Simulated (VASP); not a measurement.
# MgS (F-43m) in VASP: single point with PBEsol

Aim: the single point of MgS with PBEsol.

Everything below comes from runs of VASP 6.6.1. Logs are shortened: lines on timing, memory, paths and dates and some standing lists are left out, and cuts for length are marked.

## 1. The cell of the first run

The structure is cubic, space group F-43m (No. 216). The conventional cell has a = 5.652 Å, b = 5.652 Å, c = 5.652 Å, α = 90.00°, β = 90.00°, γ = 90.00°. Mg (site symmetry -43m) has 4 S at 2.45 Å within 3.2 Å. Within 3.2 Å of S (site symmetry -43m) lie 4 Mg at 2.45 Å.

## 2. Single point, PBEsol

File INCAR:

```
SYSTEM = MgS
PREC = Accurate ; ENCUT = 600
EDIFF = 1E-6 ; ISMEAR = 0
SIGMA = 0.02 ; LREAL = .False.
LASPH = .True. ; NELM = 120
ALGO = Normal ; ISIF = 2
LWAVE = .False. ; LCHARG = .False.
GGA = PS ; NBANDS = 16
GGA_COMPAT = .False.
```

File KPOINTS:

```
regular mesh
0
Gamma
  6 4 6
  0 0 0
```

File POSCAR:

```
MgS
1.0
    3.9962471722      0.0000000000      0.0000000000
    0.0000000000      5.6515469315      0.0000000000
    0.0000000000      0.0000000000      3.9962471722
Mg S
2 2
Direct
    0.0000000000      0.0000000000      0.0000000000
    0.5000000000      0.5000000000      0.5000000000
    0.5000000000      0.2500000000      0.0000000000
    0.0000000000      0.7500000000      0.5000000000
```

Potentials or basis: VASP PAW PBE potentials, release 64 (Mg, S).

The run is started by

```sh
$ cat potpaw_PBE.64/Mg/POTCAR potpaw_PBE.64/S/POTCAR > POTCAR
$ mpirun -np 1 vasp_std > vasp.out
```

OUTCAR:

```text
SYSTEM = MgS
   PREC = Accurate
   ENCUT = 600
   EDIFF = 1E-6
   ISMEAR = 0
   LREAL = .False.
   LASPH = .True.
   NELM = 120
   ISIF = 2
   GGA = PS

 ion  position               nearest neighbor table
   1  0.000  0.000  0.000-   3 2.45   4 2.45   4 2.45   3 2.45
   2  0.500  0.500  0.500-   3 2.45   4 2.45   3 2.45   4 2.45
   3  0.500  0.250  0.000-   1 2.45   2 2.45   2 2.45   1 2.45
   4  0.000  0.750  0.500-   1 2.45   2 2.45   1 2.45   2 2.45

  LATTYP: Found a simple tetragonal cell.
 ALAT       =     3.9962471722
 C/A-ratio  =     1.4142135579

  Lattice vectors:

 A1 = (  -3.9962471722,   0.0000000000,   0.0000000000)
 A2 = (   0.0000000000,   0.0000000000,   3.9962471722)
 A3 = (   0.0000000000,   5.6515469315,   0.0000000000)

Analysis of symmetry for initial positions (statically):
=====================================================================
 Subroutine PRICEL returns following result:

  LATTYP: Found a face centered cubic cell.
 ALAT       =     5.6515469405

  Lattice vectors:

 A1 = (  -1.9981235861,   2.8257734658,   1.9981235861)
 A2 = (   0.0000000000,   0.0000000000,   3.9962471722)
 A3 = (   1.9981235861,   2.8257734657,   1.9981235861)

   2 primitive cells build up your supercell.

 Routine SETGRP: Setting up the symmetry group for a
 simple tetragonal supercell.

 Subroutine GETGRP returns: Found  8 space group operations
 (whereof  8 operations were pure point group operations)
 out of a pool of 16 trial point group operations.

The static configuration has the point symmetry D_2d.

Analysis of symmetry for dynamics (positions and initial velocities):
=====================================================================
 Subroutine PRICEL returns following result:

  LATTYP: Found a face centered cubic cell.
 ALAT       =     5.6515469405

  Lattice vectors:

 A1 = (  -1.9981235861,   2.8257734658,   1.9981235861)
 A2 = (   0.0000000000,   0.0000000000,   3.9962471722)
 A3 = (   1.9981235861,   2.8257734657,   1.9981235861)

   2 primitive cells build up your supercell.

 Routine SETGRP: Setting up the symmetry group for a
 simple tetragonal supercell.

 Subroutine GETGRP returns: Found  8 space group operations
 (whereof  8 operations were pure point group operations)
 out of a pool of 16 trial point group operations.

The dynamic configuration has the point symmetry D_2d.

 Subroutine INISYM returns: Found  8 space group operations
 (whereof  8 operations are pure point group operations),
 and found     2 'primitive' translations

----------------------------------------------------------------------------------------

                                     Primitive cell

  volume of cell :      45.1276

  direct lattice vectors                    reciprocal lattice vectors
    -1.998123586  2.825773466  1.998123586    -0.250234772  0.176942705  0.000000000
     0.000000000  0.000000000  3.996247172    -0.000000000 -0.176942705  0.250234772
     1.998123586  2.825773466  1.998123586     0.250234772  0.176942705  0.000000000

  length of vectors
     3.996247166  3.996247172  3.996247166     0.306473754  0.306473754  0.306473754

  position of ions in fractional coordinates (direct lattice)
     0.000000000  0.000000000  0.000000000
     0.750000000  0.750000000  0.750000000

  ion indices of the primitive-cell ions
   primitive index   ion index
                 1           1
                 2           3

----------------------------------------------------------------------------------------

 KPOINTS: regular mesh

Automatic generation of k-mesh.
 Grid dimensions read from file:
 generate k-points for:    6    4    6

 Generating k-lattice:

  Cartesian coordinates                     Fractional coordinates (reciprocal lattice)
     0.041705795  0.000000000  0.000000000     0.166666667  0.000000000  0.000000000
     0.000000000  0.044235676  0.000000000     0.000000000  0.250000000  0.000000000
     0.000000000  0.000000000  0.041705795     0.000000000  0.000000000  0.166666667

  Length of vectors
     0.041705795  0.044235676  0.041705795

  Shift w.r.t. Gamma in fractional coordinates (k-lattice)
     0.000000000  0.000000000  0.000000000

 Subroutine IBZKPT returns following result:
 ===========================================

 Found     30 irreducible k-points:

 Following reciprocal coordinates:
            Coordinates               Weight
  0.000000  0.000000  0.000000      1.000000
  0.166667  0.000000  0.000000      4.000000
  0.333333  0.000000  0.000000      4.000000
  0.500000  0.000000  0.000000      2.000000
  0.000000  0.250000  0.000000      2.000000
  0.166667  0.250000  0.000000      8.000000
[... 16 lines left out ...]
  0.500000  0.000000  0.333333      4.000000
  0.333333  0.250000  0.333333      8.000000
 [... further k-points ...]
   k-points           NKPTS =     30   k-points in BZ     NKDIM =     30   number of bands    NBANDS=     16
   number of dos      NEDOS =    301   number of ions     NIONS =      4
   total plane-waves  NPLWV =  49152
   dimension x,y,z NGX =    32 NGY =   48 NGZ =   32
   dimension x,y,z NGXF=    64 NGYF=   96 NGZF=   64
   ions per type =               2   2
   NGX,Y,Z   is equivalent  to a cutoff of  13.31, 14.12, 13.31 a.u.
   NGXF,Y,Z  is equivalent  to a cutoff of  26.62, 28.24, 26.62 a.u.
 SYSTEM =  MgS
   PREC   = accura    normal or accurate (medium, high low for compatibility)
   ISTART =      0    job   : 0-new  1-cont  2-samecut
   ICHARG =      2    charge: 1-file 2-atom 10-const
   ISPIN  =      1    spin polarized calculation?
   LNONCOLLINEAR =      F non collinear calculations
   LSORBIT =      F    spin-orbit coupling
   LASPH  =      T    aspherical Exc in radial PAW
   ENCUT  =  600.0 eV  44.10 Ry    6.64 a.u.   7.98 11.29  7.98*2*pi/ulx,y,z
   NELM   =    120;   NELMIN=  2; NELMDL= -5     # of ELM steps
   EDIFF  = 0.1E-05   stopping-criterion for ELM
   LREAL  =      F    real-space projection
   EDIFFG = 0.1E-04   stopping-criterion for IOM
   NSW    =      0    number of steps for IOM
   IBRION =     -1    ionic relax: 0-MD 1-quasi-New 2-CG
   NFREE  =      0    steps in history (QN), initial steepest desc. (CG)
   ISIF   =      2    stress and relaxation
   ISYM   =      2    0-nonsym 1-usesym 2-fastsym
   POTIM  = 0.5000    time-step for ionic-motion
   TEBEG  =    0.0;   TEEND  =   0.0 temperature during run
   PSTRESS=    0.0 pullay stress
   NELECT =      16.0000    total number of electrons
   NUPDOWN=      -1.0000    fix difference up-down
   EMIN   =  10.00;   EMAX   =-10.00  energy-range for DOS
   EFERMI =   0.00;   METHOD = LEGACY
   ISMEAR =     0;   SIGMA  =   0.02  broadening in eV -4-tet -1-fermi 0-gaus
   EFERMI_NEDOS =   21; number of points for ismear=-14 and -15
   IALGO  =     38    algorithm
   IMIX   =      4    mixing-type and parameters
     AMIX     =   0.40;   BMIX     =  1.00
     AMIX_MAG =   1.60;   BMIX_MAG =  1.00
  volume/ion in A,a.u.               =      22.56       152.27
  Fermi-wavevector in a.u.,A,eV,Ry     =   0.919653  1.737893 11.507294  0.845762
  Thomas-Fermi vector in A             =   2.044871
   LORBIT       =      0    0 simple, 1 ext, 2 COOP (PROOUT), +10 PAW based schemes
   GGA     = PS    functional components
   LHFCALC =     F    Hartree Fock is set to
   AEXX    =    0.0000 exact exchange contribution
   IVDW    =     0    specifies the selected vdW correction
   LEPSILON=     F    determine dielectric tensor
   LRPA    =     F    only Hartree local field effects (RPA)
 non-spin polarized calculation
 Gauss-broadening in eV      SIGMA  =   0.02
  energy-cutoff  :      600.00
  volume of cell :       90.26
 maximum number of plane-waves:      3080
 NGX is ok and might be reduce to    32

 number of electron      16.0000001 magnetization

 Free energy of the ion-electron system (eV)
  ---------------------------------------------------
  ext. energy  EPLUGINS =         0.00000000
  ---------------------------------------------------
  free energy    TOTEN  =       -17.83575875 eV

  energy without entropy =      -17.83575875  energy(sigma->0) =      -17.83575875

 E-fermi :   1.1603     XC(G=0):  -8.5978

 val. band max:        1.0353312666   @ k =   0.0000   0.0000   0.0000
 cond. band min:       4.3581502423   @ k =   0.0000   0.0000   0.0000
 fundamental gap:      3.3228189757
 Fermi energy:         1.1603177922

 k-point     1 :       0.0000    0.0000    0.0000
  band No.  band energies     occupation
      1     -10.2520      2.00000
      2      -9.3239      2.00000
      3      -1.8321      2.00000
      4      -0.0200      2.00000
      5      -0.0200      2.00000
      6       1.0353      2.00000
[... 8 lines left out ...]
     15      11.8304      0.00000
     16      11.8305      0.00000

 k-point     2 :       0.1667    0.0000    0.0000
  band No.  band energies     occupation
      1     -10.1461      2.00000
      2      -9.3239      2.00000
      3      -1.6692      2.00000
      4      -0.5272      2.00000
      5       0.0840      2.00000
      6       0.2847      2.00000
[... 8 lines left out ...]
     15      10.9272      0.00000
     16      11.2360      0.00000

 k-point     3 :       0.3333    0.0000    0.0000
  band No.  band energies     occupation
      1      -9.8748      2.00000
      2      -9.3766      2.00000
      3      -1.4149      2.00000
      4      -1.0074      2.00000
      5      -0.8222      2.00000
      6       0.3303      2.00000
[... 8 lines left out ...]
     15       9.9122      0.00000
     16      10.2335      0.00000
[... 362 lines left out ...]
 k-point    23 :       0.5000    0.0000    0.3333
  band No.  band energies     occupation
      1      -9.3886      2.00000
      2      -9.3886      2.00000
      3      -1.6539      2.00000
      4      -1.6539      2.00000
      5      -0.1218      2.00000
      6      -0.1218      2.00000
[... 8 lines left out ...]
     15      12.1134      0.00000
     16      12.1134      0.00000

 k-point    24 :       0.3333    0.2500    0.3333
  band No.  band energies     occupation
      1      -9.5412      2.00000
      2      -9.3512      2.00000
      3      -1.4174      2.00000
      4      -1.4141      2.00000
      5      -1.0026      2.00000
      6      -0.1108      2.00000
[... 8 lines left out ...]
     15      10.6451      0.00000
     16      11.0753      0.00000

 [... further k-points ...]

------------------------ aborting loop because EDIFF is reached ----------------------------------------

  FORCE on cell =-STRESS in cart. coord.  units (eV):
  Direction    XX          YY          ZZ          XY          YZ          ZX
  --------------------------------------------------------------------------------------
  -------------------------------------------------------------------------------------
  Total       -0.0316777     -0.0360677     -0.0316777      0.0000000     -0.0000000      0.0000000
  in kB       -0.5623313     -0.6402614     -0.5623313      0.0000000     -0.0000000      0.0000000
  external PRESSURE =      -0.5883080 kB  Pullay stress =       0.0000000 kB

 VOLUME and BASIS-vectors are now :
 -----------------------------------------------------------------------------
  energy-cutoff  :      600.00
  volume of cell :       90.26
      direct lattice vectors                 reciprocal lattice vectors
     3.996247172  0.000000000  0.000000000     0.250234772  0.000000000  0.000000000
     0.000000000  5.651546932  0.000000000     0.000000000  0.176942705  0.000000000
     0.000000000  0.000000000  3.996247172     0.000000000  0.000000000  0.250234772

 POSITION                                       TOTAL-FORCE (eV/Angst)
 -----------------------------------------------------------------------------------
      0.00000      0.00000      0.00000        -0.000000     -0.000000     -0.000000
      1.99812      2.82577      1.99812         0.000000     -0.000000      0.000000
      1.99812      1.41289      0.00000        -0.000000      0.000000      0.000000
      0.00000      4.23866      1.99812         0.000000      0.000000     -0.000000
 -----------------------------------------------------------------------------------
    total drift:                                0.000000      0.000000      0.000000

  FREE ENERGIE OF THE ION-ELECTRON SYSTEM (eV)
  ---------------------------------------------------
  free  energy   TOTEN  =       -17.8357587547 eV

  energy  without entropy=      -17.8357587547  energy(sigma->0) =      -17.83575875
```

Run time: 47 s. Hardware: 1 thread of Intel Xeon 8481C, shared host; peak memory 0.23 GiB.

Results:

| Property | Result |
| --- | --- |
| Free energy | -17.8358 eV |
| Pressure | -0.1 GPa |
| Band gap on the k mesh | 3.32 eV |

Caveat: the PAW data sets were made with another functional, which shifts forces and pressure a little.
